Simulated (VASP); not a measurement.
# LiCoCl3 (P4mm) in VASP: notebook

The runs below take LiCoCl3 through single point, with PBE.

Program: VASP 6.6.1. These are calculated values, not measurements. Logs are shortened: lines on timing, memory, paths and dates and some standing lists are left out, and cuts for length are marked.

## 1. The cell of the first run

Symmetry: P4mm, No. 99, tetragonal system. The conventional cell has a = 4.393 Å, b = 4.393 Å, c = 4.448 Å, α = 90.00°, β = 90.00°, γ = 90.00°. Within 2.7 Å of Li (site symmetry 4mm) lie 6 Cl at 2.05 to 2.40 Å. Within 4.1 Å of Co (site symmetry 4mm) lie 12 Cl at 3.08 to 3.17 Å and 8 Li at 3.78 to 3.86 Å. Cl (site symmetry 4mm) has 2 Li at 2.05 to 2.40 Å within 2.7 Å. Within 2.9 Å of Cl (site symmetry 2mm) lie 2 Li at 2.20 Å.

## 2. Single point, PBE, collinear spin, ferromagnetic start

The input, INCAR:

```
PREC = Accurate ; ENCUT = 750
EDIFF = 1E-6 ; ISMEAR = 0
SIGMA = 0.1 ; LREAL = F
LASPH = T ; NELM = 200
ALGO = Normal ; ISIF = 2
LWAVE = F ; LCHARG = F
ISPIN = 2 ; MAGMOM = 0 3 0 0 0
LORBIT = 11 ; LMAXMIX = 4
GGA = PE ; NBANDS = 28
GGA_COMPAT = F
```

The input, KPOINTS:

```
Automatic mesh
0
Gamma
  4 4 4
```

The input, POSCAR:

```
LiCoCl3
1.0
    4.3925692233      0.0000000000      0.0000000000
    0.0000000000      4.3925692233      0.0000000000
    0.0000000000      0.0000000000      4.4476139504
Li Co Cl
1 1 3
Direct
    0.5000000000      0.5000000000      0.5150000000
    0.0000000000      0.0000000000      0.0000000000
    0.5000000000      0.5000000000      0.9750000000
    0.0000000000      0.5000000000      0.4850000000
    0.5000000000      0.0000000000      0.4850000000
```

Potentials or basis: VASP PAW PBE potentials, release 64 (Li_sv, Co, Cl).

The run is started by

```console
> cat potpaw_PBE.64/Li_sv/POTCAR potpaw_PBE.64/Co/POTCAR potpaw_PBE.64/Cl/POTCAR > POTCAR
> mpirun -np 1 vasp_std > vasp.out
```

OUTCAR:

```text
PREC = Accurate
   ENCUT = 750
   EDIFF = 1E-6
   ISMEAR = 0
   LREAL = F
   LASPH = T
   NELM = 200
   ISIF = 2
   ISPIN = 2
   LORBIT = 11
   GGA = PE

 ion  position               nearest neighbor table
   1  0.500  0.500  0.515-   3 2.05   4 2.20   5 2.20   5 2.20   4 2.20   3 2.40
   2  0.000  0.000  0.000-
   3  0.500  0.500  0.975-   1 2.05   1 2.40
   4  0.000  0.500  0.485-   1 2.20   1 2.20
   5  0.500  0.000  0.485-   1 2.20   1 2.20

  LATTYP: Found a simple tetragonal cell.
 ALAT       =     4.3925692233
 C/A-ratio  =     1.0125313283

  Lattice vectors:

 A1 = (   4.3925692233,   0.0000000000,   0.0000000000)
 A2 = (   0.0000000000,   4.3925692233,   0.0000000000)
 A3 = (   0.0000000000,   0.0000000000,   4.4476139504)

Analysis of symmetry for initial positions (statically):
=====================================================================
 Subroutine PRICEL returns:
 Original cell was already a primitive cell.

 Routine SETGRP: Setting up the symmetry group for a
 simple tetragonal supercell.

 Subroutine GETGRP returns: Found  8 space group operations
 (whereof  8 operations were pure point group operations)
 out of a pool of 16 trial point group operations.

The static configuration has the point symmetry C_4v.

Analysis of symmetry for dynamics (positions and initial velocities):
=====================================================================
 Subroutine PRICEL returns:
 Original cell was already a primitive cell.

 Routine SETGRP: Setting up the symmetry group for a
 simple tetragonal supercell.

 Subroutine GETGRP returns: Found  8 space group operations
 (whereof  8 operations were pure point group operations)
 out of a pool of 16 trial point group operations.

The dynamic configuration has the point symmetry C_4v.

Analysis of structural, dynamic, and magnetic symmetry:
=====================================================================
 Subroutine PRICEL returns:
 Original cell was already a primitive cell.

 Routine SETGRP: Setting up the symmetry group for a
 simple tetragonal supercell.

 Subroutine GETGRP returns: Found  8 space group operations
 (whereof  8 operations were pure point group operations)
 out of a pool of 16 trial point group operations.

The overall configuration has the point symmetry C_4v.

 Subroutine INISYM returns: Found  8 space group operations
 (whereof  8 operations are pure point group operations),
 and found     1 'primitive' translations

----------------------------------------------------------------------------------------

                                     Primitive cell

  volume of cell :      85.8152

  direct lattice vectors                    reciprocal lattice vectors
     4.392569223  0.000000000  0.000000000     0.227657198  0.000000000  0.000000000
     0.000000000  4.392569223  0.000000000     0.000000000  0.227657198  0.000000000
     0.000000000  0.000000000  4.447613950     0.000000000  0.000000000  0.224839658

  length of vectors
     4.392569223  4.392569223  4.447613950     0.227657198  0.227657198  0.224839658

  position of ions in fractional coordinates (direct lattice)
     0.500000000  0.500000000  0.515000000
     0.000000000  0.000000000  0.000000000
     0.500000000  0.500000000  0.975000000
     0.000000000  0.500000000  0.485000000
     0.500000000  0.000000000  0.485000000

  ion indices of the primitive-cell ions
   primitive index   ion index
                 1           1
                 2           2
                 3           3
                 4           4
                 5           5

----------------------------------------------------------------------------------------

 KPOINTS: Automatic mesh

Automatic generation of k-mesh.
 Grid dimensions read from file:
 generate k-points for:    4    4    4

 Generating k-lattice:

  Cartesian coordinates                     Fractional coordinates (reciprocal lattice)
     0.056914299  0.000000000  0.000000000     0.250000000  0.000000000  0.000000000
     0.000000000  0.056914299  0.000000000     0.000000000  0.250000000  0.000000000
     0.000000000  0.000000000  0.056209915     0.000000000  0.000000000  0.250000000

  Length of vectors
     0.056914299  0.056914299  0.056209915

  Shift w.r.t. Gamma in fractional coordinates (k-lattice)
     0.000000000  0.000000000  0.000000000

 Subroutine IBZKPT returns following result:
 ===========================================

 Found     18 irreducible k-points:

 Following reciprocal coordinates:
            Coordinates               Weight
  0.000000  0.000000  0.000000      1.000000
  0.250000  0.000000  0.000000      4.000000
  0.500000  0.000000  0.000000      2.000000
  0.250000  0.250000  0.000000      4.000000
  0.500000  0.250000  0.000000      4.000000
  0.500000  0.500000  0.000000      1.000000
[... 10 lines left out ...]
  0.500000  0.250000  0.500000      4.000000
  0.500000  0.500000  0.500000      1.000000
   k-points           NKPTS =     18   k-points in BZ     NKDIM =     18   number of bands    NBANDS=     28
   number of dos      NEDOS =    301   number of ions     NIONS =      5
   total plane-waves  NPLWV =  64000
   dimension x,y,z NGX =    40 NGY =   40 NGZ =   40
   dimension x,y,z NGXF=    80 NGYF=   80 NGZF=   80
   ions per type =               1   1   3
   NGX,Y,Z   is equivalent  to a cutoff of  15.14, 15.14, 14.95 a.u.
   NGXF,Y,Z  is equivalent  to a cutoff of  30.28, 30.28, 29.90 a.u.
 SYSTEM =  unknown system
   PREC   = accura    normal or accurate (medium, high low for compatibility)
   ISTART =      0    job   : 0-new  1-cont  2-samecut
   ICHARG =      2    charge: 1-file 2-atom 10-const
   ISPIN  =      2    spin polarized calculation?
   LNONCOLLINEAR =      F non collinear calculations
   LSORBIT =      F    spin-orbit coupling
   LASPH  =      T    aspherical Exc in radial PAW
   ENCUT  =  750.0 eV  55.12 Ry    7.42 a.u.   9.81  9.81  9.93*2*pi/ulx,y,z
   NELM   =    200;   NELMIN=  2; NELMDL= -5     # of ELM steps
   EDIFF  = 0.1E-05   stopping-criterion for ELM
   LREAL  =      F    real-space projection
   EDIFFG = 0.1E-04   stopping-criterion for IOM
   NSW    =      0    number of steps for IOM
   IBRION =     -1    ionic relax: 0-MD 1-quasi-New 2-CG
   NFREE  =      0    steps in history (QN), initial steepest desc. (CG)
   ISIF   =      2    stress and relaxation
   ISYM   =      2    0-nonsym 1-usesym 2-fastsym
   POTIM  = 0.5000    time-step for ionic-motion
   TEBEG  =    0.0;   TEEND  =   0.0 temperature during run
   PSTRESS=    0.0 pullay stress
   NELECT =      33.0000    total number of electrons
   NUPDOWN=      -1.0000    fix difference up-down
   EMIN   =  10.00;   EMAX   =-10.00  energy-range for DOS
   EFERMI =   0.00;   METHOD = LEGACY
   ISMEAR =     0;   SIGMA  =   0.10  broadening in eV -4-tet -1-fermi 0-gaus
   EFERMI_NEDOS =   21; number of points for ismear=-14 and -15
   IALGO  =     38    algorithm
   IMIX   =      4    mixing-type and parameters
     AMIX     =   0.40;   BMIX     =  1.00
     AMIX_MAG =   1.60;   BMIX_MAG =  1.00
  volume/ion in A,a.u.               =      17.16       115.82
  Fermi-wavevector in a.u.,A,eV,Ry     =   1.190487  2.249694 19.282988  1.417260
  Thomas-Fermi vector in A             =   2.326571
   LORBIT       =     11    0 simple, 1 ext, 2 COOP (PROOUT), +10 PAW based schemes
   GGA     = PE    functional components
   LHFCALC =     F    Hartree Fock is set to
   AEXX    =    0.0000 exact exchange contribution
   IVDW    =     0    specifies the selected vdW correction
   LEPSILON=     F    determine dielectric tensor
   LRPA    =     F    only Hartree local field effects (RPA)
 spin polarized calculation
 Gauss-broadening in eV      SIGMA  =   0.10
  energy-cutoff  :      750.00
  volume of cell :       85.82
 maximum number of plane-waves:      4028
 NGX is ok and might be reduce to    40

 number of electron      32.9999992 magnetization       2.9924671

 Free energy of the ion-electron system (eV)
  ---------------------------------------------------
  ext. energy  EPLUGINS =         0.00000000
  ---------------------------------------------------
  free energy    TOTEN  =       -15.21893889 eV

  energy without entropy =      -15.20640808  energy(sigma->0) =      -15.21267349

 E-fermi :   3.4594     XC(G=0):  -9.8273

 val. band max:        3.4535679147   @ k =   0.5000   0.0000   0.0000
 cond. band min:       3.5117554425   @ k =   0.5000   0.5000   0.5000
 fundamental gap:      0.0581875279
 Fermi energy:         3.4594017463

 spin component 1

 k-point     1 :       0.0000    0.0000    0.0000
  band No.  band energies     occupation
      1     -39.8331      1.00000
      2     -11.8116      1.00000
      3     -10.0298      1.00000
      4      -9.9695      1.00000
      5      -1.0500      1.00000
      6      -1.0348      1.00000
[... 20 lines left out ...]
     27      12.6959      0.00000
     28      12.6959      0.00000

 k-point     2 :       0.2500    0.0000    0.0000
  band No.  band energies     occupation
      1     -39.8329      1.00000
      2     -11.6134      1.00000
      3     -10.2978      1.00000
      4      -9.9932      1.00000
      5      -0.8996      1.00000
      6      -0.8837      1.00000
[... 20 lines left out ...]
     27      14.1467      0.00000
     28      14.2098      0.00000

 k-point     3 :       0.5000    0.0000    0.0000
  band No.  band energies     occupation
      1     -39.8327      1.00000
      2     -11.2398      1.00000
      3     -10.7779      1.00000
      4      -9.9737      1.00000
      5      -0.7429      1.00000
      6      -0.7383      1.00000
[... 429 lines left out ...]
      2     -10.6952      1.00000
      3     -10.6734      1.00000
      4     -10.6261      1.00000
      5      -1.2348      1.00000
      6      -1.1193      1.00000
[... 20 lines left out ...]
     27      15.5109      0.00000
     28      15.8376      0.00000

 k-point    18 :       0.5000    0.5000    0.5000
  band No.  band energies     occupation
      1     -39.8320      1.00000
      2     -10.6561      1.00000
      3     -10.6432      1.00000
      4     -10.6432      1.00000
      5      -1.5337      1.00000
      6      -0.9596      1.00000
[... 20 lines left out ...]
     27      15.5040      0.00000
     28      15.6520      0.00000
 Fermi energy:         3.4594017463

 spin component 2

 k-point     1 :       0.0000    0.0000    0.0000
  band No.  band energies     occupation
      1     -39.8348      1.00000
      2     -11.6638      1.00000
      3      -9.8655      1.00000
      4      -9.7977      1.00000
      5      -0.9439      1.00000
      6      -0.9274      1.00000
[... 20 lines left out ...]
     27      13.2260      0.00000
     28      13.2260      0.00000

 k-point     2 :       0.2500    0.0000    0.0000
  band No.  band energies     occupation
      1     -39.8347      1.00000
      2     -11.4646      1.00000
      3     -10.1331      1.00000
      4      -9.8264      1.00000
      5      -0.7151      1.00000
      6      -0.6947      1.00000
[... 20 lines left out ...]
     27      14.3545      0.00000
     28      14.4259      0.00000

 k-point     3 :       0.5000    0.0000    0.0000
  band No.  band energies     occupation
      1     -39.8345      1.00000
      2     -11.0905      1.00000
      3     -10.6169      1.00000
      4      -9.8070      1.00000
      5      -0.3734      1.00000
      6      -0.3627      1.00000
[... 430 lines left out ...]
      3     -10.5110      1.00000
      4     -10.4639      1.00000
      5      -1.0599      1.00000
      6      -1.0433      1.00000
[... 20 lines left out ...]
     27      15.6303      0.00000
     28      16.0496      0.00000

 k-point    18 :       0.5000    0.5000    0.5000
  band No.  band energies     occupation
      1     -39.8337      1.00000
      2     -10.5026      1.00000
      3     -10.4795      1.00000
      4     -10.4795      1.00000
      5      -1.4823      1.00000
      6      -0.7988      1.00000
[... 20 lines left out ...]
     27      15.7062      0.00000
     28      15.9068      0.00000

------------------------ aborting loop because EDIFF is reached ----------------------------------------

  FORCE on cell =-STRESS in cart. coord.  units (eV):
  Direction    XX          YY          ZZ          XY          YZ          ZX
  --------------------------------------------------------------------------------------
  -------------------------------------------------------------------------------------
  Total        3.9444584      3.9444584      4.6432649      0.0000000     -0.0000000      0.0000000
  in kB       73.6433695     73.6433695     86.6901455      0.0000000     -0.0000000      0.0000000
  external PRESSURE =      77.9922948 kB  Pullay stress =       0.0000000 kB

 VOLUME and BASIS-vectors are now :
 -----------------------------------------------------------------------------
  energy-cutoff  :      750.00
  volume of cell :       85.82
      direct lattice vectors                 reciprocal lattice vectors
     4.392569223  0.000000000  0.000000000     0.227657198  0.000000000  0.000000000
     0.000000000  4.392569223  0.000000000     0.000000000  0.227657198  0.000000000
     0.000000000  0.000000000  4.447613950     0.000000000  0.000000000  0.224839658

 POSITION                                       TOTAL-FORCE (eV/Angst)
 -----------------------------------------------------------------------------------
      2.19628      2.19628      2.29052         0.000000     -0.000000     -1.067412
      0.00000      0.00000      0.00000        -0.000000     -0.000000      0.259236
      2.19628      2.19628      4.33642        -0.000000      0.000000      1.408976
      0.00000      2.19628      2.15709        -0.000000     -0.000000     -0.300400
      2.19628      0.00000      2.15709        -0.000000     -0.000000     -0.300400
 -----------------------------------------------------------------------------------
    total drift:                                0.000000      0.000000     -0.001134

  FREE ENERGIE OF THE ION-ELECTRON SYSTEM (eV)
  ---------------------------------------------------
  free  energy   TOTEN  =       -15.2189388900 eV

  energy  without entropy=      -15.2064080828  energy(sigma->0) =      -15.21267349

 total charge

# of ion       s       p       d       tot
------------------------------------------
    1        2.038   0.096   0.000   2.133
    2        0.142   0.084   7.099   7.325
    3        1.613   3.542   0.000   5.154
    4        1.613   3.538   0.000   5.151
    5        1.613   3.538   0.000   5.151
--------------------------------------------------
tot          7.018  10.797   7.099  24.914

 magnetization (x)

# of ion       s       p       d       tot
------------------------------------------
    1       -0.000  -0.001   0.000  -0.001
    2        0.013   0.005   2.451   2.469
    3        0.004   0.122   0.000   0.125
    4        0.004   0.130   0.000   0.133
    5        0.004   0.130   0.000   0.133
--------------------------------------------------
tot          0.024   0.385   2.451   2.860
```

Wall time 1.9 min (1 thread of Intel Xeon Platinum 8559C (Emerald Rapids), shared host); peak memory 0.35 GiB.

What came out:

```
Free energy                                           : -15.2189 eV
Pressure                                              : 7.8 GPa
Largest force                                         : 1.409 eV/Å
Band gap on the k mesh                                : zero (filled and empty bands overlap)
Net moment                                            : 2.99 μB per cell
Site moments                                          : Li -0.00; Co +2.47; Cl +0.12, +0.13 (each value once) μB
Valence electrons inside the program's atomic spheres : Li 2.13; Co 7.33; Cl 5.15
```

Forces on the atoms (eV/Å):
```
Li   0.000  0.000 -1.067
Co   0.000  0.000  0.259
Cl   0.000  0.000  1.409
Cl   0.000  0.000 -0.300
Cl   0.000  0.000 -0.300
```

Stress tensor (GPa, compression positive):
```
7.36 0.00 0.00
0.00 7.36 0.00
0.00 0.00 8.67
```

Caveat: the cell stands under pressure; a cell with one magnetic atom can't hold antiferromagnetic order, which such compounds often take; semilocal functionals often make such compounds metallic where correlation or magnetic order opens a gap, which also shifts bond lengths; forces of over 1 eV/Å act on the atoms, so gaps and moduli don't describe the material at rest.

## 3. Single point, PBE, collinear spin, ferromagnetic start

This run uses another cell than the first one, of 23.88 Å³/atom.

The input, INCAR:

```
SYSTEM = LiCoCl3
  PREC = Accurate
  ENCUT = 750
  EDIFF = 1E-6
  ISMEAR = 0
  SIGMA = 0.1
  LREAL = .FALSE.
  LASPH = .TRUE.
  NELM = 200
  ALGO = Normal
  ISIF = 2
  LWAVE = .FALSE.
  LCHARG = .FALSE.
  ISPIN = 2
  MAGMOM = 0 2.78 0 0.13 0.13
  LORBIT = 11
  LMAXMIX = 4
  GGA = PE
  NBANDS = 28
  GGA_COMPAT = .FALSE.
```

The input, KPOINTS:

```
regular mesh
0
G
  4 4 4
  0 0 0
```

The input, POSCAR:

```
LiCoCl3
1.0
    4.4220037423      0.0000000000      0.0000000000
    0.0000000000      4.4220037423      0.0000000000
    0.0000000000      0.0000000000      6.1057427347
Li Co Cl
1 1 3
Direct
    0.5000000000      0.5000000000      0.5617559430
    0.0000000000      0.0000000000      0.2130595813
    0.5000000000      0.5000000000      0.9292979957
    0.0000000000      0.5000000000      0.3779432400
    0.5000000000      0.0000000000      0.3779432400
```

Potentials or basis: VASP PAW PBE potentials, release 64 (Li_sv, Co, Cl).

The run is started by

```console
> cat potpaw_PBE.64/Li_sv/POTCAR potpaw_PBE.64/Co/POTCAR potpaw_PBE.64/Cl/POTCAR > POTCAR
> mpirun -np 1 vasp_std > vasp.out
```

It took 2.6 min on 1 thread of Intel Xeon Platinum 8559C (Emerald Rapids), shared host; peak memory 0.44 GiB.

Results (log left out):

```yaml
Free_energy: -17.9495 eV
Pressure: 0.0 GPa
Largest_force: 0.024 eV/Å
Band_gap_on_the_k_mesh: 0.25 eV (least direct gap 0.33 eV)
Net_moment: 2.99 μB per cell
Site_moments: Li -0.00; Co +2.52; Cl +0.08, +0.12 (each value once) μB
Valence_electrons_inside_the_program's_atomic_spheres: Li 2.06; Co 7.55; Cl 5.11, 5.14 (each value once)
```

Forces on the atoms (eV/Å):
```
Li   0.000  0.000  0.006
Co   0.000  0.000  0.024
Cl   0.000  0.000  0.010
Cl   0.000  0.000 -0.020
Cl   0.000  0.000 -0.020
```

Stress tensor (GPa, compression positive):
```
-0.07  0.00  0.00
 0.00 -0.07  0.00
 0.00  0.00  0.05
```

Levels at points of the mesh, in eV from the valence-band top:
Spin up:
| k point | band 14 | band 15 | band 16 | band 17 | band 18 | band 19 | band 20 | band 21 | band 22 | band 23 |
| --- | --- | --- | --- | --- | --- | --- | --- | --- | --- | --- |
| (0.00, 0.00, 0.00) | -1.16 | -1.03 | -0.75 | -0.49 | -0.49 | 2.45 | 5.11 | 7.09 | 7.32 | 7.32 |
| (0.50, 0.00, 0.00) | -1.50 | -1.39 | -1.11 | -0.78 | -0.46 | 4.12 | 6.75 | 7.52 | 8.08 | 8.56 |
| (0.50, 0.50, 0.00) | -1.09 | -0.96 | -0.96 | -0.63 | 0.00 | 3.18 | 7.34 | 7.82 | 7.82 | 9.25 |
| (0.00, 0.00, 0.50) | -1.17 | -1.17 | -1.04 | -0.59 | -0.59 | 2.95 | 4.90 | 7.02 | 7.89 | 7.89 |
| (0.50, 0.00, 0.50) | -1.63 | -1.52 | -0.93 | -0.62 | -0.52 | 4.05 | 7.11 | 7.69 | 7.94 | 8.17 |
| (0.50, 0.50, 0.50) | -0.94 | -0.65 | -0.65 | -0.63 | 0.00 | 2.84 | 7.19 | 7.19 | 7.78 | 9.05 |
Spin down:
```
           k point  band 13  band 14  band 15  band 16  band 17  band 18
(0.00, 0.00, 0.00)    -0.45    -0.45    -0.43     0.97     0.97     1.19
(0.50, 0.00, 0.00)    -0.65    -0.44    -0.24     0.25     0.84     1.03
(0.50, 0.50, 0.00)    -0.95    -0.54    -0.31     0.33     0.33     1.84
(0.00, 0.00, 0.50)    -0.62    -0.57    -0.57     0.96     0.96     1.19
(0.50, 0.00, 0.50)    -0.61    -0.48    -0.15     0.28     0.85     1.05
(0.50, 0.50, 0.50)    -0.70    -0.54    -0.35     0.33     0.33     1.84
```

Caveat: a cell with one magnetic atom can't hold antiferromagnetic order, which such compounds often take. A k mesh can miss the band edges.

The gap in the log of VASP goes by the Fermi energy; the results here count the filled bands.